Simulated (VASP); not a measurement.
Input of a VASP 6.6.1 run:

INCAR

```
SYSTEM = Mg
PREC = Accurate
ENCUT = 520
EDIFF = 1E-6
ISMEAR = 0
SIGMA = 0.15
LREAL = .False.
LASPH = .True.
NELM = 80
ALGO = Normal
ISIF = 2
LWAVE = .False.
LCHARG = .True.
GGA = PS
LELF = .True.
LVHAR = .True.
NBANDS = 7
```

The input KPOINTS:

```
Automatic mesh
0
Gamma
  18 18 18
  0 0 0
```

Contents of POSCAR:

```
Mg
1.0
   -1.8644500000      1.8644500000      1.9018000000
    1.8644500000     -1.8644500000      1.9018000000
    1.8644500000      1.8644500000     -1.9018000000
Mg
1
Direct
    0.0000000000      0.0000000000      0.0000000000
```

Potentials or basis: VASP PAW PBE potentials, release 64 (Mg).

The run is started by

```sh
$ cat potpaw_PBE.64/Mg/POTCAR > POTCAR
$ mpirun -np 1 vasp_std > vasp.out
```

**Question.** Estimate the pressure.

**Answer.** -4.3 GPa.

**Question.** What does it give for the band gap on the k mesh?

**Answer.** Zero (bands 1 and 2 overlap by 4.17 eV).

Stress tensor (GPa, compression positive):
```
-4.37  0.00  0.00
 0.00 -4.37  0.00
 0.00  0.00 -4.28
```

Caveat: the cell stands under tension; the PAW data sets were made with another functional, which shifts forces and pressure a little.

The PBEsol single point behind this took 41 s (wall time) on one MPI rank of AMD EPYC 7R13 (Zen 3). The host was shared with other jobs.
